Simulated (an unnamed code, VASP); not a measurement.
Two plane-wave programs on Sb5Se

```
Sb Se
1.0
     3.74250    0.00000    0.00000
     0.00000    3.74250    0.00000
     0.00000    0.00000   11.24418
Sb Se
5 1
Direct
  0.50000 0.50000 0.32517
  0.50000 0.50000 0.67483
  0.00000 0.00000 0.15946
  0.00000 0.00000 0.84054
  0.00000 0.00000 0.50000
  0.50000 0.50000 0.00000
```

Change from the starting cell: species swapped into the Hf5Pb type (P4/mmm, No. 123).

Alike in both runs: functional PBE; k mesh 10 × 10 × 4; occupations gaussian, width 0.1 eV; no spin polarisation.

The unnamed code relaxed the structure, and its values are those at the end. VASP's run is a single point on that final structure, the one shown.

|  | VASP | unnamed code |
| --- | --- | --- |
| version | VASP 6.6.1 | unnamed code |
| potentials or method | VASP PAW PBE potentials, release 64 (Sb, Se) | scalar-relativistic, plane waves, PAW |
| plane-wave cutoff (eV) | 520 | 420 |
| valence electrons in the cell | 31 | 91 |

|  | VASP | unnamed code | unnamed code less VASP |
| --- | --- | --- | --- |
| gap on the k mesh at the Fermi level (eV) | none | none | - |
| pressure (GPa) | -0.1 | 0.0 | +0.14 |

A gap of «none» marks a metal or a gap that the smearing closes. VASP's potentials hold 31 valence electrons a cell and the unnamed code's 91, so a difference there can come from the potentials and not from the codes.

Spin-orbit coupling is off throughout.

How long it took:

|  | unnamed code | VASP |
| --- | --- | --- |
| wall time | 152 s | not given |
| run on | 1 thread | 1 core |
| processor | Intel Xeon Platinum 8488C (Sapphire Rapids) | Intel Xeon 6975P-C (Granite Rapids) |
| launch command | `dft run input.yaml --threads 1 --pin off --max-ram 2560MiB --backend cpu --events-out ev --progress --plain --runs-dir out` | `mpirun -np 1 vasp_std > vasp.out` |

Each run was timed once on a host shared with other jobs, which can slow it. The unnamed code's time covers its whole relaxation, of 7 steps. The unnamed code was a development build.
